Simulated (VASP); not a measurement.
Input of a VASP 6.6.1 run:

POSCAR

```
LaNiF6
1.0
    3.5732410000      2.0630140000      2.2414030000
   -3.5732410000      2.0630140000      2.2414030000
    0.0000000000     -4.1260270000      2.2414030000
La Ni F
1 1 6
Direct
    0.5000000000      0.5000000000      0.5000000000
    0.0000000000      0.0000000000      0.0000000000
    0.2760000000      0.9160000000      0.2760000000
    0.2760000000      0.2760000000      0.9160000000
    0.9160000000      0.2760000000      0.2760000000
    0.7240000000      0.0840000000      0.7240000000
    0.0840000000      0.7240000000      0.7240000000
    0.7240000000      0.7240000000      0.0840000000
```

The input INCAR.step1:

```
PREC = Accurate
ENCUT = 770
ISMEAR = -5
SIGMA = 0.1
LREAL = F
LASPH = T
NELM = 200
NBANDS = 46
GGA = PE
ALGO = Normal
EDIFF = 1E-5
LWAVE = T
LCHARG = F
GGA_COMPAT = F
LMAXMIX = 6
```

The input INCAR.step2:

```
PREC = Accurate
ENCUT = 770
EDIFF = 1E-6
ISMEAR = -5
SIGMA = 0.1
LREAL = F
LASPH = T
NELM = 200
ALGO = Normal
ISIF = 2
LWAVE = F
LCHARG = T
METAGGA = R2SCAN
LMIXTAU = T
LELF = T
LVHAR = T
NBANDS = 46
ISTART = 1
GGA_COMPAT = F
LMAXMIX = 6
```

File KPOINTS:

```
Automatic mesh
0
Gamma
  4 4 4
```

Potentials or basis: VASP PAW PBE potentials, release 64 (La, Ni_sv_GW, F).

Command:

```sh
$ cat potpaw_PBE.64/La/POTCAR potpaw_PBE.64/Ni_sv_GW/POTCAR potpaw_PBE.64/F/POTCAR > POTCAR
$ cp INCAR.step1 INCAR
$ mpirun -np 1 vasp_std > vasp.out
$ cp INCAR.step2 INCAR
$ mpirun -np 1 vasp_std > vasp.out
```

Q: Predict the pressure.

A: -2.4 GPa.

Q: Estimate the largest force.

A: 1.213 eV/Å.

Q: Estimate the band gap on the k mesh.

A: Zero (an odd number of electrons rules out a gap without spin polarisation).

Stress tensor (GPa, compression positive):
```
-3.70  0.00  0.00
 0.00 -3.70  0.00
 0.00  0.00  0.06
```

Caveat: the PAW data sets were made with another functional, which shifts forces and pressure a little; spin-orbit coupling is left out, which moves the levels of the heavy elements; an odd number of electrons without spin polarisation forces a metal; a magnetic or distorted state may lie lower; the run has no spin polarisation; semilocal functionals often make such compounds metallic where correlation or magnetic order opens a gap, which also shifts bond lengths; tetrahedron occupations give inexact forces and stress in metals. With open d or f shells a metallic result of r2SCAN can be an artefact of self-interaction; +U or a hybrid may open a gap.

Time and hardware: the r2SCAN single point behind this (8 atoms in its input) needed 19 min of wall time on one MPI rank of AMD EPYC 7R13 (Zen 3). The host was shared with other jobs.
